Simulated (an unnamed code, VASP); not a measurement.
# TePd in VASP and in the unnamed code

```
CELL_PARAMETERS angstrom
3.63109 0.00000 0.00000
0.00000 3.63109 0.00000
0.00000 0.00000 3.63109
ATOMIC_POSITIONS crystal
Pd 0.00000 0.00000 0.00000
Te 0.50000 0.50000 0.50000
```

Alike in both runs: functional LDA; k mesh 7 × 7 × 7; occupations fermi-dirac, width 0.05 eV; no spin polarisation.

|  | VASP | unnamed code |
| --- | --- | --- |
| version | VASP 6.6.1 | unnamed code |
| potentials or method | VASP PAW LDA potentials, release 64 (Pd, Te) | unnamed-code PAW |
| plane-wave cutoff (eV) | 500 | 420 |
| valence electrons in the cell | 16 | 34 |
| task | single point | projected density of states |

VASP gave:

```
gap on the k mesh at the Fermi level (eV) : none
pressure (GPa)                            : -16.5
```

Problem. What did the unnamed code give for the same quantities?

Solution. gap on the k mesh at the Fermi level (eV): none; pressure (GPa): -16.6.

LDA's correlation is that of Perdew and Zunger in VASP and of Perdew and Wang (1992) in the unnamed code. A gap of «none» marks a metal or a gap that the smearing closes. VASP's potentials hold 16 valence electrons a cell and the unnamed code's 34, so a difference there can come from the potentials and not from the codes.

Neither program's run includes spin-orbit coupling.

Run times:

- unnamed code: 2.6 s of wall time on 2 threads of an Intel Xeon Platinum 8259CL (Skylake/Cascade Lake), started by `dft run input.yaml --threads 2 --pin off --max-ram 5632MiB --backend cpu --events-out ev --progress --plain --runs-dir out`.

Each time is that of a single run on a host shared with other jobs, which can slow it. A time includes anything else that the run computed. The unnamed code was a development build. These times show the scale of the cost.
